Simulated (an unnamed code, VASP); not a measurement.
# One calculation of Si12HO24, two programs

```xyz
37
Lattice="3.7515 -8.0991 0.0000 3.7515 8.0991 0.0000 0.0000 0.0000 10.4601" Properties=species:S:1:pos:R:3 pbc="T T T"
Si    1.5533    3.1856    1.3082
Si    1.5515   -3.1621    3.9228
Si    5.9601    3.1845    1.3088
Si    5.9613   -3.1618    3.9228
Si    3.7574    0.9326    1.3083
Si    3.7567   -0.9111    3.9228
Si    1.5533    3.1856    6.5374
Si    1.5527   -3.1642    9.1528
Si    5.9601    3.1845    6.5368
Si    5.9608   -3.1618    9.1528
Si    3.7574    0.9326    6.5373
Si    3.7567   -0.9104    9.1528
O     1.8826    4.0617    2.6151
O     1.8782   -4.0384    2.6152
O     1.8808   -4.0401    0.0003
O     1.8811    4.0627    0.0007
O     2.4257    1.8371    1.3105
O     2.4239   -1.8143    3.9228
O     5.0905    1.8348    1.3083
O     5.0893   -1.8140    3.9228
O     3.7566   -5.3599    1.3119
O     3.7564    5.3865    3.9228
O     3.7566    0.0113    0.0006
O     3.7568    0.0104    2.6151
O     1.8811    4.0626    7.8449
O     1.8808   -4.0401    7.8452
O     1.8782   -4.0384    5.2304
O     1.8826    4.0617    5.2305
O     2.4257    1.8371    6.5351
O     2.4250   -1.8160    9.1528
O     5.0905    1.8348    6.5372
O     5.0904   -1.8128    9.1528
O     3.7566   -5.3599    6.5337
O     3.7570    5.3832    9.1528
O     3.7568    0.0104    5.2304
O     3.7566    0.0113    7.8449
H     8.2625    1.0605    9.1524
```

Alike in both runs: functional PBEsol; k mesh 2 × 2 × 1; occupations gaussian, width 0.02 eV; collinear spin.

The unnamed code relaxed the structure, and its values are those at the end. VASP's run is a single point on that final structure, the one shown.

|  | VASP | unnamed code |
| --- | --- | --- |
| version | VASP 6.6.1 | unnamed code |
| potentials or method | VASP PAW PBE potentials, release 64 (Si, O, H) | scalar-relativistic, plane waves, PAW |
| plane-wave cutoff (eV) | 520 | 420 |
| valence electrons in the cell | 193 | 193 |

```tsv
	VASP	unnamed code	unnamed code less VASP
rms of the force components (eV/Å)	0.011	0.008	-0.0026
net moment per atom (μB)	0.03	0.03	0.000
size of the moment on the site where the two differ most (μB)	0.37	0.89	+0.517
```

VASP's potentials were made for PBE, not for PBEsol, and the unnamed code warns of the same on its side. Site moments also hang on the region over which each program counts them.

The k mesh is coarse, so the values compare programs but aren't converged.

Time and hardware:

|  | unnamed code | VASP |
| --- | --- | --- |
| wall time | 68 s | not given |
| run on | 4 threads | 4 cores (one MPI rank each) |
| processor | Arm Neoverse V1 | Intel Xeon Platinum 8259CL (Skylake/Cascade Lake) |
| launch command | `dft run input.yaml --threads 4 --pin off --max-ram 10240MiB --backend cpu --events-out ev --progress --plain --runs-dir out` | `mpirun -np 4 vasp_std > vasp.out` |

Each time is that of a single run on a shared host, so it is rough. The unnamed code's time covers its whole relaxation, of 7 steps. The unnamed code was a development build. These times show the scale of the cost.
